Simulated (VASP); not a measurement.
# Li3In in VASP: relaxation of the atoms with PBEsol

Aim: the relaxation of the atoms of Li3In with PBEsol.

Program: VASP 6.6.1. These are calculated values, not measurements. Logs are shortened: lines on timing, memory, paths and dates and some standing lists are left out, and cuts for length are marked.

### Step 1. The cell of the first run

The cell holds a slab with vacuum, 12 atoms: a = 4.658 Å, b = 4.658 Å, c = 26.458 Å, α = 90.00°, β = 90.00°, γ = 60.00°.

### Step 2. Relaxation of the atoms, PBEsol

File INCAR:

```
PREC = Accurate
ENCUT = 650
EDIFF = 1E-7
ISMEAR = -1
SIGMA = 0.1
LREAL = False
LASPH = True
NELM = 120
ALGO = Normal
ISIF = 2
LWAVE = False
LCHARG = False
LDIPOL = True
IDIPOL = 3
DIPOL = 0.5 0.5 0.500
GGA = PS
IBRION = 2
NSW = 50
EDIFFG = -0.03
GGA_COMPAT = False
NELMIN = 4
NELMDL = -8
```

File KPOINTS:

```
regular mesh
0
Gamma
  4 4 1
```

File POSCAR:

```
Li3In
1.0
    4.6576685271      0.0000000000      0.0000000000
    2.3288342635      4.0336592668      0.0000000000
    0.0000000000      0.0000000000     26.4581686754
Li In
9 3
Direct
    0.0000000000      1.0000000000      0.4101654938
    0.6666666667      0.6666666667      0.3382978889
    0.3333333333      0.3333333333      0.3742316914
    0.6666666667      0.6666666667      0.5539007037
    0.3333333333      0.3333333333      0.4820330988
    0.0000000000      0.0000000000      0.5179669012
    0.3333333333      0.3333333333      0.6976359136
    0.0000000000      0.0000000000      0.6257683086
    0.6666666667      0.6666666667      0.6617021111
    0.0000000000      0.0000000000      0.3023640864
    0.6666666667      0.6666666667      0.4460992963
    0.3333333333      0.3333333333      0.5898345062
```

Potentials or basis: VASP PAW PBE potentials, release 64 (Li_sv, In_d).

Launch:

```console
> cat potpaw_PBE.64/Li_sv/POTCAR potpaw_PBE.64/In_d/POTCAR > POTCAR
> mpirun -np 1 vasp_std > vasp.out
```

OUTCAR:

```text
PREC = Accurate
   ENCUT = 650
   EDIFF = 1E-7
   ISMEAR = -1
   LREAL = False
   LASPH = True
   NELM = 120
   ISIF = 2
   GGA = PS
   IBRION = 2
   NSW = 50
   EDIFFG = -0.03
   NELMIN = 4
   NELMDL = -8

 ion  position               nearest neighbor table
   1  0.000  0.000  0.410-  10 2.85  11 2.85  11 2.85  11 2.85
   2  0.667  0.667  0.338-  11 2.85  10 2.85  10 2.85  10 2.85
   3  0.333  0.333  0.374-  11 3.29  11 3.29  11 3.29  10 3.29  10 3.29  10 3.29
   4  0.667  0.667  0.554-  11 2.85  12 2.85  12 2.85  12 2.85
   5  0.333  0.333  0.482-  12 2.85  11 2.85  11 2.85  11 2.85
   6  0.000  0.000  0.518-  11 3.29  11 3.29  11 3.29  12 3.29  12 3.29  12 3.29
   7  0.333  0.333  0.698-  12 2.85
   8  0.000  0.000  0.626-  12 2.85  12 2.85  12 2.85
   9  0.667  0.667  0.662-  12 3.29  12 3.29  12 3.29
  10  0.000  0.000  0.302-   1 2.85   2 2.85   2 2.85   2 2.85   3 3.29   3 3.29   3 3.29
  11  0.667  0.667  0.446-   2 2.85   4 2.85   5 2.85   1 2.85   5 2.85   1 2.85   1 2.85   5 2.85
                             3 3.29   6 3.29   3 3.29   6 3.29   6 3.29   3 3.29
  12  0.333  0.333  0.590-   8 2.85   8 2.85   8 2.85   5 2.85   7 2.85   4 2.85   4 2.85   4 2.85
                             9 3.29   9 3.29   9 3.29   6 3.29   6 3.29   6 3.29

  LATTYP: Found a hexagonal cell.
 ALAT       =     4.6576685270
 C/A-ratio  =     5.6805606758

  Lattice vectors:

 A1 = (  -2.3288342635,  -4.0336592668,   0.0000000000)
 A2 = (   4.6576685271,   0.0000000000,   0.0000000000)
 A3 = (   0.0000000000,   0.0000000000,  26.4581686754)

Analysis of symmetry for initial positions (statically):
=====================================================================
 Subroutine PRICEL returns:
 Original cell was already a primitive cell.

 Routine SETGRP: Setting up the symmetry group for a
 hexagonal supercell.

 Subroutine GETGRP returns: Found  6 space group operations
 (whereof  6 operations were pure point group operations)
 out of a pool of 24 trial point group operations.

The static configuration has the point symmetry C_3v.

Analysis of symmetry for dynamics (positions and initial velocities):
=====================================================================
 Subroutine PRICEL returns:
 Original cell was already a primitive cell.

 Routine SETGRP: Setting up the symmetry group for a
 hexagonal supercell.

 Subroutine GETGRP returns: Found  6 space group operations
 (whereof  6 operations were pure point group operations)
 out of a pool of 24 trial point group operations.

The dynamic configuration has the point symmetry C_3v.

[... 142 lines left out ...]
  ext. energy  EPLUGINS =         0.00000000
  ---------------------------------------------------
  free energy    TOTEN  =       -27.40244871 eV

  energy without entropy =      -27.17563304  energy(sigma->0) =      -27.28904087

------------------------ aborting loop because EDIFF is reached ----------------------------------------

  FORCE on cell =-STRESS in cart. coord.  units (eV):
  Direction    XX          YY          ZZ          XY          YZ          ZX
  --------------------------------------------------------------------------------------
  -------------------------------------------------------------------------------------
  Total       -0.3005829     -0.3005829     -1.7858549      0.0000000     -0.0000000     -0.0000000
  in kB       -0.9688292     -0.9688292     -5.7561112      0.0000000     -0.0000000     -0.0000000
  external PRESSURE =      -2.5645899 kB  Pullay stress =       0.0000000 kB
[... 119 lines left out ...]
  FREE ENERGIE OF THE ION-ELECTRON SYSTEM (eV)
  ---------------------------------------------------
  free  energy   TOTEN  =       -27.4803719774 eV

  energy  without entropy=      -27.2599331576  energy(sigma->0) =      -27.37015257

 dipolmoment           0.000000      0.000000      0.065577 electrons x Angstroem

 E-fermi :   0.0035     XC(G=0):  -4.4459

 val. band max:       -0.0452758345   @ k =   0.5000   0.2500   0.0000
 cond. band min:       0.0291440782   @ k =   0.0000   0.0000   0.0000
 fundamental gap:      0.0744199127
 Fermi energy:         0.0035231963

 k-point     1 :       0.0000    0.0000    0.0000
  band No.  band energies     occupation
      1     -47.0964      2.00000
      2     -46.6219      2.00000
      3     -45.8857      2.00000
      4     -45.8167      2.00000
      5     -45.6525      2.00000
      6     -45.6324      2.00000
[... 161 lines left out ...]
     39       2.3388      0.00000
     40       2.8850      0.00000

 vacuum level on the upper side and lower side of the slab       (xc-potential included)        -0.115         0.101

[... ionic steps 4 to 29 ...]

--------------------------------------- Ionic step       30  -------------------------------------------

 number of electron      66.0000012 magnetization

------------------------ aborting loop because EDIFF is reached ----------------------------------------
[... 87 lines left out ...]
--------------------------------------- Ionic step       32  -------------------------------------------

 number of electron      66.0000007 magnetization

 dipolmoment           0.000000      0.000000     -0.011349 electrons x Angstroem

 Free energy of the ion-electron system (eV)
  ---------------------------------------------------
  ext. energy  EPLUGINS =         0.00000000
  ---------------------------------------------------
  free energy    TOTEN  =       -28.17706551 eV

  energy without entropy =      -27.99874527  energy(sigma->0) =      -28.08790539

 E-fermi :  -0.0480     XC(G=0):  -4.4528

 val. band max:       -0.0916523299   @ k =   0.5000   0.2500   0.0000
 cond. band min:      -0.0122813473   @ k =   0.0000   0.0000   0.0000
 fundamental gap:      0.0793709826
 Fermi energy:        -0.0479744651

 k-point     1 :       0.0000    0.0000    0.0000
  band No.  band energies     occupation
      1     -47.0221      2.00000
      2     -46.6107      2.00000
      3     -46.0302      2.00000
      4     -45.8503      2.00000
      5     -45.6610      2.00000
      6     -45.6540      2.00000
[... 161 lines left out ...]
     39       2.3197      0.00000
     40       2.8183      0.00000

------------------------ aborting loop because EDIFF is reached ----------------------------------------

 vacuum level on the upper side and lower side of the slab       (xc-potential included)        -0.167        -0.055

  FORCE on cell =-STRESS in cart. coord.  units (eV):
  Direction    XX          YY          ZZ          XY          YZ          ZX
  --------------------------------------------------------------------------------------
  -------------------------------------------------------------------------------------
  Total       -0.4047190     -0.4047190     -0.1091077      0.0000000      0.0000000      0.0000000
  in kB       -1.3044777     -1.3044777     -0.3516726      0.0000000      0.0000000      0.0000000
  external PRESSURE =      -0.9868760 kB  Pullay stress =       0.0000000 kB
[... 27 lines left out ...]
  FREE ENERGIE OF THE ION-ELECTRON SYSTEM (eV)
  ---------------------------------------------------
  free  energy   TOTEN  =       -28.1770655116 eV

  energy  without entropy=      -27.9987452685  energy(sigma->0) =      -28.08790539

 reached required accuracy - stopping structural energy minimisation

 vacuum level on the upper side and lower side of the slab         2.720         2.829
```

OSZICAR:

```text
N       E                     dE             d eps       ncg     rms          rms(c)
DAV:   1     0.564615915831E+03    0.56462E+03   -0.33218E+04   336   0.179E+03
DAV:   2     0.567564850600E+02   -0.50786E+03   -0.49689E+03   320   0.465E+02
[... 649 lines left out ...]
DAV:  30    -0.281306237445E+02    0.27178E-05   -0.50186E-06   472   0.175E-02    0.289E-02
DAV:  31    -0.281306250593E+02   -0.13148E-05   -0.43146E-06   448   0.809E-03    0.235E-02
DAV:  32    -0.281306243644E+02    0.69486E-06   -0.80208E-07   400   0.926E-03    0.151E-02
DAV:  33    -0.281306251003E+02   -0.73589E-06   -0.16035E-06   432   0.723E-03    0.816E-03
DAV:  34    -0.281306255848E+02   -0.48450E-06   -0.37292E-07   408   0.339E-03    0.870E-03
DAV:  35    -0.281306257515E+02   -0.16666E-06   -0.44797E-08   264   0.183E-03    0.924E-03
DAV:  36    -0.281306262686E+02   -0.51707E-06   -0.20911E-07   304   0.490E-03    0.106E-02
DAV:  37
```

It took 2.4 h on 1 thread of Intel Xeon 8259CL, shared host; peak memory 0.85 GiB.

What came out:

```
Free energy                  : -28.1771 eV
Energy gained by relaxing    : 64.6 meV/atom
Ionic steps                  : 32
Largest force after relaxing : 0.021 eV/Å
Band gap on the k mesh       : zero (bands 33 and 34 overlap by 1.61 eV)
```

Forces on the atoms (eV/Å):
```
Li   0.000  0.000  0.021
Li   0.000  0.000 -0.008
Li   0.000  0.000 -0.021
Li   0.000  0.000  0.000
Li   0.000  0.000 -0.006
Li   0.000  0.000 -0.002
Li   0.000  0.000 -0.008
Li   0.000  0.000  0.001
Li   0.000  0.000  0.014
In   0.000  0.000  0.009
In   0.000  0.000 -0.011
In   0.000  0.000  0.011
```

The path:
```tsv
step	energy change (eV)	largest force (eV/Å)	pressure (GPa)
1	0.0000	0.4624	-0.26
2	-0.0221	0.4391	-0.25
3	-0.0779	0.3579	-0.22
4	-0.1373	0.1834	-0.14
5	-0.1403	0.2770	-0.11
6	-0.1659	0.1973	-0.11
7	-0.1913	0.1313	-0.09
8	-0.1916	0.1510	-0.09
9	-0.2057	0.1351	-0.06
10	-0.2258	0.2031	0.03
11	-0.2376	0.1507	0.06
12	-0.2635	0.1423	0.16
13	-0.2795	0.4039	0.38
14	-0.2842	0.4171	0.40
15	-0.2990	0.4568	0.44
16	-0.3300	0.5275	0.52
17	-0.3698	0.5987	0.67
18	-0.4078	0.5358	0.67
19	-0.4405	0.5011	0.67
20	-0.4892	0.4520	0.60
21	-0.5814	0.3135	0.43
22	-0.5447	0.7683	0.23
23	-0.6012	0.3566	0.34
24	-0.6376	0.3239	0.30
25	-0.7090	0.2182	0.20
26	-0.6995	0.5091	0.07
27	-0.7282	0.2858	0.13
28	-0.7554	0.1042	0.03
29	-0.7612	0.1271	-0.04
30	-0.7712	0.0554	-0.07
31	-0.7728	0.0469	-0.09
32	-0.7746	0.0210	-0.10
```

Final structure:
```
CELL_PARAMETERS angstrom
4.65767 0.00000 0.00000
2.32883 4.03366 0.00000
0.00000 0.00000 26.45817
ATOMIC_POSITIONS crystal
Li 0.00000 0.00000 0.44865
Li 0.66667 0.66667 0.30463
Li 0.33333 0.33333 0.37029
Li 0.66667 0.66667 0.52404
Li 0.33333 0.33333 0.47717
Li 0.00000 0.00000 0.55249
Li 0.33333 0.33333 0.69799
Li 0.00000 0.00000 0.64816
Li 0.66667 0.66667 0.62721
In 0.00000 0.00000 0.34565
In 0.66667 0.66667 0.41463
In 0.33333 0.33333 0.58910
```

Caveat: the k points lie up to 0.39 Å⁻¹ apart, too coarse for converged energies and pressures of a metal; the PAW data sets were made with another functional, which shifts forces and pressure a little; spin-orbit coupling is left out, which moves the levels of the heavy elements.

The gap in the log of VASP goes by the Fermi energy; the results here count the filled bands.